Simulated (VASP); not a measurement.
# In2O3 (R-3c) in VASP: further runs

The runs below take In2O3 through single point, with PBE0, HSE06.

All numbers are computed with VASP 6.6.1; they aren't measurements. Logs are shortened: lines on timing, memory, paths and dates and some standing lists are left out, and cuts for length are marked.

**1. The cell of the first run**

It takes space group R-3c (No. 167, trigonal). The conventional cell has a = 5.508 Å, b = 5.508 Å, c = 14.563 Å, α = 90.00°, β = 90.00°, γ = 120.00°. In (site symmetry 3) has 6 O at 2.13 to 2.26 Å within 2.8 Å. Within 3.2 Å of O (site symmetry 2) lie 4 In at 2.13 to 2.26 Å and 8 O at 2.83 to 3.11 Å.

**2. Single point, PBE0**

File POSCAR:

```
In2O3
1.0
    2.7538208590      1.5899192142      4.8543403845
   -2.7538208590      1.5899192142      4.8543403845
    0.0000000000     -3.1798384285      4.8543403845
In O
4 6
Direct
    0.8570396382      0.8570396382      0.8570396382
    0.3570396382      0.3570396382      0.3570396382
    0.1429603618      0.1429603618      0.1429603618
    0.6429603618      0.6429603618      0.6429603618
    0.4533861849      0.0466138151      0.7500000000
    0.0466138151      0.7500000000      0.4533861849
    0.5466138151      0.9533861849      0.2500000000
    0.2500000000      0.5466138151      0.9533861849
    0.9533861849      0.2500000000      0.5466138151
    0.7500000000      0.4533861849      0.0466138151
```

File INCAR.step1:

```
SYSTEM = In2O3
ALGO = Normal
EDIFF = 1E-5
ENCUT = 520
GGA = PE
ISIF = 2
ISMEAR = 0
KPAR = 8
LASPH = .True.
LCHARG = .False.
LREAL = .False.
LWAVE = .True.
NBANDS = 55
NELM = 100
PREC = Accurate
SIGMA = 0.01
```

File INCAR.step2:

```
SYSTEM = In2O3
AEXX = 0.25
ALGO = Normal
EDIFF = 1E-6
ENCUT = 520
GGA = PE
ISIF = 2
ISMEAR = 0
ISTART = 1
KPAR = 8
LASPH = .True.
LCHARG = .False.
LHFCALC = .True.
LREAL = .False.
LWAVE = .False.
NBANDS = 55
NELM = 100
PREC = Accurate
PRECFOCK = Fast
SIGMA = 0.01
```

File KPOINTS:

```
k-points
0
Gamma
  4 4 4
  0 0 0
```

Potentials or basis: VASP PAW PBE potentials, release 64 (In_d, O).

Command:

```sh
> cat potpaw_PBE.64/In_d/POTCAR potpaw_PBE.64/O/POTCAR > POTCAR
> cp INCAR.step1 INCAR
> mpirun -np 8 vasp_std > vasp.out
> cp INCAR.step2 INCAR
> mpirun -np 8 vasp_std > vasp.out
```

OUTCAR:

```text
SYSTEM = In2O3
   AEXX = 0.25
   EDIFF = 1E-6
   ENCUT = 520
   GGA = PE
   ISIF = 2
   ISMEAR = 0
   ISTART = 1
   LASPH = .True.
   LHFCALC = .True.
   LREAL = .False.
   NELM = 100
   PREC = Accurate
   PRECFOCK = Fast

 ion  position               nearest neighbor table
   1  0.857  0.857  0.857-   9 2.13   7 2.13   8 2.13  10 2.26   5 2.26   6 2.26   4 3.12   3 3.25
                             3 3.25   3 3.25   4 3.62   4 3.62   4 3.62   2 4.00   2 4.00   2 4.00
   2  0.357  0.357  0.357-  10 2.13   5 2.13   6 2.13   9 2.26   7 2.26   8 2.26   3 3.12   4 3.25
                             4 3.25   4 3.25   3 3.62   3 3.62   3 3.62   1 4.00   1 4.00   1 4.00
   3  0.143  0.143  0.143-   6 2.13   5 2.13  10 2.13   8 2.26   7 2.26   9 2.26   2 3.12   1 3.25
                             1 3.25   1 3.25   2 3.62   2 3.62   2 3.62   4 4.00   4 4.00   4 4.00
   4  0.643  0.643  0.643-   8 2.13   7 2.13   9 2.13   6 2.26   5 2.26  10 2.26   1 3.12   2 3.25
                             2 3.25   2 3.25   1 3.62   1 3.62   1 3.62   3 4.00   3 4.00   3 4.00
   5  0.453  0.047  0.750-   2 2.13   3 2.13   1 2.26   4 2.26
   6  0.047  0.750  0.453-   3 2.13   2 2.13   4 2.26   1 2.26
   7  0.547  0.953  0.250-   1 2.13   4 2.13   3 2.26   2 2.26
   8  0.250  0.547  0.953-   4 2.13   1 2.13   3 2.26   2 2.26
   9  0.953  0.250  0.547-   1 2.13   4 2.13   2 2.26   3 2.26
  10  0.750  0.453  0.047-   2 2.13   3 2.13   1 2.26   4 2.26

  LATTYP: Found a trigonal (rhomboedric) cell.
 ALAT       =     5.8031020153
 COS(alpha) =     0.5496180722

  Lattice vectors:

 A1 = (   2.7538208590,   1.5899192142,   4.8543403845)
 A2 = (  -2.7538208590,   1.5899192142,   4.8543403845)
 A3 = (   0.0000000000,  -3.1798384285,   4.8543403845)

Analysis of symmetry for initial positions (statically):
=====================================================================
 Subroutine PRICEL returns:
 Original cell was already a primitive cell.

 Routine SETGRP: Setting up the symmetry group for a
 trigonal (rhombohedral) supercell.

 Subroutine GETGRP returns: Found 12 space group operations
 (whereof  6 operations were pure point group operations)
 out of a pool of 12 trial point group operations.

The static configuration has the point symmetry S_6 .
 The point group associated with its full space group is D_3d.

Analysis of symmetry for dynamics (positions and initial velocities):
=====================================================================
 Subroutine PRICEL returns:
 Original cell was already a primitive cell.

 Routine SETGRP: Setting up the symmetry group for a
 trigonal (rhombohedral) supercell.

 Subroutine GETGRP returns: Found 12 space group operations
 (whereof  6 operations were pure point group operations)
 out of a pool of 12 trial point group operations.

The dynamic configuration has the point symmetry S_6 .
 The point group associated with its full space group is D_3d.

 Subroutine INISYM returns: Found 12 space group operations
 (whereof  6 operations are pure point group operations),
 and found     1 'primitive' translations

----------------------------------------------------------------------------------------

                                     Primitive cell

  volume of cell :     127.5241

  direct lattice vectors                    reciprocal lattice vectors
     2.753820859  1.589919214  4.854340385     0.181565914  0.104827129  0.068667070
    -2.753820859  1.589919214  4.854340385    -0.181565914  0.104827129  0.068667070
     0.000000000 -3.179838429  4.854340385     0.000000000 -0.209654258  0.068667070

  length of vectors
     5.803102015  5.803102015  5.803102015     0.220612952  0.220612952  0.220612952

  position of ions in fractional coordinates (direct lattice)
     0.857039638  0.857039638  0.857039638
     0.357039638  0.357039638  0.357039638
     0.142960362  0.142960362  0.142960362
     0.642960362  0.642960362  0.642960362
     0.453386185  0.046613815  0.750000000
     0.046613815  0.750000000  0.453386185
     0.546613815  0.953386185  0.250000000
     0.250000000  0.546613815  0.953386185
[... 30 lines left out ...]

  Length of vectors
     0.055153238  0.055153238  0.055153238

  Shift w.r.t. Gamma in fractional coordinates (k-lattice)
     0.000000000  0.000000000  0.000000000

 Subroutine IBZKPT returns following result:
 ===========================================

 Found     13 irreducible k-points:

 Following reciprocal coordinates:
            Coordinates               Weight
  0.000000  0.000000  0.000000      1.000000
  0.250000  0.000000  0.000000      6.000000
  0.500000  0.000000  0.000000      3.000000
  0.250000  0.250000 -0.000000      6.000000
  0.500000  0.250000 -0.000000     12.000000
 -0.250000  0.250000  0.000000      6.000000
  0.500000  0.500000 -0.000000      3.000000
  0.250000  0.250000  0.250000      2.000000
  0.500000  0.250000  0.250000      6.000000
 -0.250000  0.250000  0.250000      6.000000
  0.500000  0.500000  0.250000      6.000000
 -0.250000  0.500000  0.250000      6.000000
  0.500000  0.500000  0.500000      1.000000
   k-points           NKPTS =     13   k-points in BZ     NKDIM =     64   number of bands    NBANDS=     55
   number of dos      NEDOS =    301   number of ions     NIONS =     10
   total plane-waves  NPLWV = 110592
   dimension x,y,z NGX =    48 NGY =   48 NGZ =   48
   dimension x,y,z NGXF=    96 NGYF=   96 NGZF=   96
   ions per type =               4   6
   NGX,Y,Z   is equivalent  to a cutoff of  13.75, 13.75, 13.75 a.u.
   NGXF,Y,Z  is equivalent  to a cutoff of  27.50, 27.50, 27.50 a.u.
 SYSTEM =  In2O3
   PREC   = accura    normal or accurate (medium, high low for compatibility)
   ISTART =      1    job   : 0-new  1-cont  2-samecut
   ICHARG =      0    charge: 1-file 2-atom 10-const
   ISPIN  =      1    spin polarized calculation?
   LNONCOLLINEAR =      F non collinear calculations
   LSORBIT =      F    spin-orbit coupling
   LASPH  =      T    aspherical Exc in radial PAW
   ENCUT  =  520.0 eV  38.22 Ry    6.18 a.u.  10.79 10.79 10.79*2*pi/ulx,y,z
   NELM   =    100;   NELMIN=  2; NELMDL=  0     # of ELM steps
   EDIFF  = 0.1E-05   stopping-criterion for ELM
   LREAL  =      F    real-space projection
   EDIFFG = 0.1E-04   stopping-criterion for IOM
   NSW    =      0    number of steps for IOM
   IBRION =     -1    ionic relax: 0-MD 1-quasi-New 2-CG
   NFREE  =      0    steps in history (QN), initial steepest desc. (CG)
   ISIF   =      2    stress and relaxation
   ISYM   =      3    0-nonsym 1-usesym 2-fastsym
   POTIM  = 0.5000    time-step for ionic-motion
   TEBEG  =    0.0;   TEEND  =   0.0 temperature during run
   PSTRESS=    0.0 pullay stress
   NELECT =      88.0000    total number of electrons
   NUPDOWN=      -1.0000    fix difference up-down
   EMIN   =  10.00;   EMAX   =-10.00  energy-range for DOS
   EFERMI =   0.00;   METHOD = LEGACY
   ISMEAR =     0;   SIGMA  =   0.01  broadening in eV -4-tet -1-fermi 0-gaus
   EFERMI_NEDOS =   21; number of points for ismear=-14 and -15
   IALGO  =     38    algorithm
   IMIX   =      1    mixing-type and parameters
     AMIX     =   0.40;   BMIX     =  1.00
     AMIX_MAG =   1.60;   BMIX_MAG =  1.00
  volume/ion in A,a.u.               =      12.75        86.06
  Fermi-wavevector in a.u.,A,eV,Ry     =   1.446677  2.733824 28.475294  2.092875
  Thomas-Fermi vector in A             =   2.564719
   LORBIT       =      0    0 simple, 1 ext, 2 COOP (PROOUT), +10 PAW based schemes
   GGA     = PE    functional components
   LHFCALC =     T    Hartree Fock is set to
   PRECFOCK=fast      Normal, Fast or Accurate (Low or Medium for compatibility)
   ENCUT4O =  -1.0   cutoff for four orbital integrals eV
   NKREDX  =     1    reduce k-point grid by
   NKREDY  =     1    reduce k-point grid by
   NKREDZ  =     1    reduce k-point grid by
   AEXX    =    0.2500 exact exchange contribution
   HFSCREEN=    0.0000 screening length (either q_TF or 0.3 A-1)
   HFSCREENC=   0.0000 screening length for correlation (either q_TF or 0.3 A-1)
   ENCUTFOCK=  -1.0 apply spherical cutoff to Coloumb kernel
   IVDW    =     0    specifies the selected vdW correction
   LEPSILON=     F    determine dielectric tensor
   LRPA    =     F    only Hartree local field effects (RPA)
 non-spin polarized calculation
 Gauss-broadening in eV      SIGMA  =   0.01
  energy-cutoff  :      520.00
  volume of cell :      127.52
 maximum number of plane-waves:      3448
 NGX is ok and might be reduce to    48

 number of electron      88.0000009 magnetization

 Free energy of the ion-electron system (eV)
  ---------------------------------------------------
  ext. energy  EPLUGINS =         0.00000000
  ---------------------------------------------------
  free energy    TOTEN  =       -74.60699835 eV

  energy without entropy =      -74.60699835  energy(sigma->0) =      -74.60699835

 E-fermi :   4.0142     XC(G=0):  -8.7680

 val. band max:        3.9485202148   @ k =   0.0000   0.0000   0.0000
 cond. band min:       7.3854188879   @ k =   0.0000   0.0000   0.0000
 fundamental gap:      3.4368986730
 Fermi energy:         4.0141819514

 k-point     1 :       0.0000    0.0000    0.0000
  band No.  band energies     occupation
      1     -15.2202      2.00000
      2     -14.2981      2.00000
      3     -14.2981      2.00000
      4     -14.0798      2.00000
      5     -14.0798      2.00000
      6     -13.9927      2.00000
[... 743 lines left out ...]
     54      16.3253      0.00000
     55      18.4358      0.00000

------------------------ aborting loop because EDIFF is reached ----------------------------------------

  FORCE on cell =-STRESS in cart. coord.  units (eV):
  Direction    XX          YY          ZZ          XY          YZ          ZX
  --------------------------------------------------------------------------------------
  -------------------------------------------------------------------------------------
  Total       -0.5925604     -0.5925604     -0.2873381     -0.0000000      0.0000000      0.0000000
  in kB       -7.4447645     -7.4447645     -3.6100358     -0.0000000      0.0000000      0.0000000
  external PRESSURE =      -6.1665216 kB  Pullay stress =       0.0000000 kB

 VOLUME and BASIS-vectors are now :
 -----------------------------------------------------------------------------
  energy-cutoff  :      520.00
  volume of cell :      127.52
      direct lattice vectors                 reciprocal lattice vectors
     2.753820859  1.589919214  4.854340385     0.181565914  0.104827129  0.068667070
    -2.753820859  1.589919214  4.854340385    -0.181565914  0.104827129  0.068667070
     0.000000000 -3.179838429  4.854340385     0.000000000 -0.209654258  0.068667070

 POSITION                                       TOTAL-FORCE (eV/Angst)
 -----------------------------------------------------------------------------------
      0.00000     -0.00000     12.48109        -0.000000      0.000000     -0.004469
      0.00000     -0.00000      5.19958        -0.000000      0.000000     -0.004469
      0.00000     -0.00000      2.08193        -0.000000     -0.000000      0.004469
      0.00000     -0.00000      9.36345        -0.000000     -0.000000      0.004469
      1.12018     -1.58992      6.06793        -0.028961     -0.000000     -0.000000
     -1.93700     -0.17514      6.06793         0.014481      0.025081     -0.000000
     -1.12018      1.58992      8.49510         0.028961     -0.000000     -0.000000
     -0.81682     -1.76506      8.49510        -0.014481      0.025081     -0.000000
      1.93700      0.17514      8.49510        -0.014481     -0.025081     -0.000000
      0.81682      1.76506      6.06793         0.014481     -0.025081     -0.000000
 -----------------------------------------------------------------------------------
    total drift:                               -0.000001      0.000000      0.000032

  FREE ENERGIE OF THE ION-ELECTRON SYSTEM (eV)
  ---------------------------------------------------
  free  energy   TOTEN  =       -74.6069983481 eV

  energy  without entropy=      -74.6069983481  energy(sigma->0) =      -74.60699835
```

It took 26 min on 8 MPI ranks of Intel Xeon 6975P-C (Granite Rapids), shared host; peak memory 0.42 GiB.

What came out:

- Free energy: -74.6070 eV
- Pressure: -0.6 GPa
- Largest force: 0.029 eV/Å
- Band gap on the k mesh: 3.44 eV

Forces on the atoms (eV/Å):
```
In   0.000  0.000 -0.004
In   0.000  0.000 -0.004
In   0.000  0.000  0.004
In   0.000  0.000  0.004
O   -0.029  0.000  0.000
O    0.014  0.025  0.000
O    0.029  0.000  0.000
O   -0.014  0.025  0.000
O   -0.014 -0.025  0.000
O    0.014 -0.025  0.000
```

Caveat: the PAW data sets were made with another functional, which shifts forces and pressure a little; spin-orbit coupling is left out, which moves the levels of the heavy elements.

**3. Single point, HSE06**

POSCAR is that of step 2.

File INCAR.step1:

```
SYSTEM = In2O3
  ALGO = Normal
  EDIFF = 1E-5
  ENCUT = 520
  GGA = PE
  ISIF = 2
  ISMEAR = 0
  KPAR = 4
  LASPH = .TRUE.
  LCHARG = .FALSE.
  LREAL = .FALSE.
  LWAVE = .TRUE.
  NBANDS = 55
  NELM = 80
  PREC = Accurate
  SIGMA = 0.01
```

File INCAR.step2:

```
SYSTEM = In2O3
  ALGO = Normal
  EDIFF = 1E-7
  ENCUT = 520
  GGA = PE
  HFSCREEN = 0.2079
  ISIF = 2
  ISMEAR = 0
  ISTART = 1
  KPAR = 4
  LASPH = .TRUE.
  LCHARG = .FALSE.
  LHFCALC = .TRUE.
  LREAL = .FALSE.
  LWAVE = .FALSE.
  NBANDS = 55
  NELM = 80
  PREC = Accurate
  PRECFOCK = Fast
  SIGMA = 0.01
```

File KPOINTS:

```
k-points
0
G
  4 4 4
  0 0 0
```

Potentials or basis: VASP PAW PBE potentials, release 64 (In_d, O).

Command:

```sh
> cat potpaw_PBE.64/In_d/POTCAR potpaw_PBE.64/O/POTCAR > POTCAR
> cp INCAR.step1 INCAR
> mpirun -np 4 vasp_std > vasp.out
> cp INCAR.step2 INCAR
> mpirun -np 4 vasp_std > vasp.out
```

Wall time 78 min (4 MPI ranks of Intel Xeon 6975P-C (Granite Rapids), shared host); peak memory 0.5 GiB.

Results (log left out):

| Quantity | Value |
| --- | --- |
| Free energy | -70.0099 eV |
| Pressure | -0.3 GPa |
| Largest force | 0.029 eV/Å |
| Band gap on the k mesh | 2.73 eV |

Forces in eV/Å, atoms in the order of the input:
```
In   0.000  0.000 -0.011
In   0.000  0.000 -0.011
In   0.000  0.000  0.011
In   0.000  0.000  0.011
O   -0.029  0.000  0.000
O    0.014  0.025  0.000
O    0.029  0.000  0.000
O   -0.014  0.025  0.000
O   -0.014 -0.025  0.000
O    0.014 -0.025  0.000
```

Stress tensor (GPa, compression positive):
```
-0.46  0.00  0.00
 0.00 -0.46  0.00
 0.00  0.00 -0.05
```

Levels at points of the mesh, in eV from the valence-band top:
```tsv
k point	band 40	band 41	band 42	band 43	band 44	band 45	band 46	band 47	band 48	band 49
(0.00, 0.00, 0.00)	-0.46	-0.25	-0.25	0.00	0.00	2.73	7.22	8.08	9.16	10.97
(0.50, 0.00, 0.00)	-0.97	-0.71	-0.71	-0.07	-0.07	6.59	6.59	7.63	7.63	10.20
(0.50, 0.50, 0.00)	-0.88	-0.59	-0.29	-0.05	-0.03	6.86	7.22	8.31	8.34	9.03
(0.50, 0.50, 0.50)	-1.16	-0.18	-0.18	-0.18	-0.18	5.97	5.97	9.11	9.11	10.08
```

Caveat: the PAW data sets were made with another functional, which shifts forces and pressure a little; spin-orbit coupling is left out, which moves the levels of the heavy elements.
